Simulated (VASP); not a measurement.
Here is a VASP 6.6.1 calculation.

The input INCAR:

```
SYSTEM = Cl
PREC     = Accurate       ! precision mode
ENCUT    = 520            ! plane-wave cutoff, eV
EDIFF    = 1E-6           ! SCF threshold, eV
ISMEAR   = -1             ! smearing method
SIGMA    = 0.05           ! smearing width, eV
LREAL    = Auto         
LASPH    = .True.         ! aspherical terms in the spheres
NELM     = 60             ! most SCF steps
ALGO     = Normal         ! electronic algorithm
ISIF     = 2              ! what is computed and relaxed
LWAVE    = .False.        ! write WAVECAR
LCHARG   = .True.         ! write CHGCAR
LELF     = .True.         ! ELF
LVHAR    = .True.       
NBANDS   = 86             ! bands
```

File KPOINTS:

```
Automatic mesh
0
Gamma
  1 1 1
  0 0 0
```

The input POSCAR:

```
Cl
1.0
    9.3788870000      0.0000000000      0.0000000000
    0.0000000000      9.3788870000      0.0000000000
    0.0000000000      0.0000000000      9.3788870000
Cl
20
Direct
    0.7494492683      0.3563215976      0.2027532691
    0.7361321231      0.5587336749      0.2731240924
    0.4395510896      0.9146607694      0.5285275321
    0.3458939211      0.7315366951      0.4575169740
    0.6887491021      1.1326823748      1.0526089076
    0.7473274814      0.9425105559      0.9696459719
   -0.0006290725      1.0462115601      0.1770359319
    0.0829309491      0.8829619122      0.2898958053
    0.0371899139      0.6849106936      0.4635837920
   -0.0673320832      0.4969566218      0.5577740728
    0.3697240408      0.3922640288      0.2618114495
    0.1569909095      0.3552660353      0.2874541510
    0.0824084990      0.8730460235      0.8595476201
   -0.0975915372      0.7410154318      0.8234559175
    0.5041643001      0.2473107950      0.6136549038
    0.6780442072      0.1157280176      0.6406836973
    1.0098319769      0.3413518043      0.7528185381
    0.9685690850      0.2077538625      0.9228387121
    0.4620590908      0.8116634735      0.0574801680
    0.4046215718      0.6632023608     -0.0876436618
```

Potentials or basis: VASP PAW LDA potentials, release 64 (Cl).

The run is started by

```console
$ cat potpaw_LDA.64/Cl/POTCAR > POTCAR
$ mpirun -np 1 vasp_gam > vasp.out
```

Problem. Predict the largest force.

Solution. 2.179 eV/Å.

Problem. Estimate the pressure.

Solution. -1.1 GPa.

Stress tensor (GPa, compression positive):
```
-1.30 -0.23 -0.33
-0.23 -1.30 -0.18
-0.33 -0.18 -0.63
```

Caveat: the k points lie up to 0.67 Å⁻¹ apart.

The LDA single point behind this (20 atoms in its input) took 2 min on one MPI rank of Intel Xeon Platinum 8175M (Skylake/Cascade Lake). The host was shared with other jobs.
